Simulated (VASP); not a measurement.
A run of VASP 6.6.1:

POSCAR

```
MgO
1.0
    2.2315829953      0.0000000000      0.0000000000
    0.0000000000      2.2315829953      0.0000000000
    0.0000000000      0.0000000000      2.2315829953
Mg O
1 1
Direct
    0.0000000000      0.0000000000      0.0000000000
    0.5000000000      0.5000000000      0.5000000000
```

The input INCAR.step1:

```
  PREC = Accurate
  ENCUT = 660
  ISMEAR = 0
  SIGMA = 0.01
  LREAL = F
  LASPH = T
  NELM = 120
  NBANDS = 11
  GGA = PE
  ALGO = Normal
  EDIFF = 1E-5
  LWAVE = T
  LCHARG = F
  GGA_COMPAT = F
```

INCAR.step2

```
  PREC = Accurate
  ENCUT = 660
  EDIFF = 1E-6
  ISMEAR = 0
  SIGMA = 0.01
  LREAL = F
  LASPH = T
  NELM = 120
  ALGO = Normal
  ISIF = 2
  LWAVE = F
  LCHARG = F
  METAGGA = R2SCAN
  LMIXTAU = T
  NBANDS = 11
  ISTART = 1
  GGA_COMPAT = F
```

KPOINTS

```
regular mesh
0
Gamma
  12 12 12
```

Potentials or basis: VASP PAW PBE potentials, release 64 (Mg, O).

The run is started by

```bash
$ cat potpaw_PBE.64/Mg/POTCAR potpaw_PBE.64/O/POTCAR > POTCAR
$ cp INCAR.step1 INCAR
$ mpirun -np 1 vasp_std > vasp.out
$ cp INCAR.step2 INCAR
$ mpirun -np 1 vasp_std > vasp.out
```

Hardware: 1 thread of Intel(R) Xeon(R) Platinum 8259CL CPU @ 2.50GHz (Skylake/Cascade Lake) (shared host).

Question: Estimate the wall time of this run.

Answer: Wall time 41 s on 1 thread of Intel(R) Xeon(R) Platinum 8259CL CPU @ 2.50GHz (Skylake/Cascade Lake), on a shared host, peak memory 0.14 GiB. Counts: k points 84.
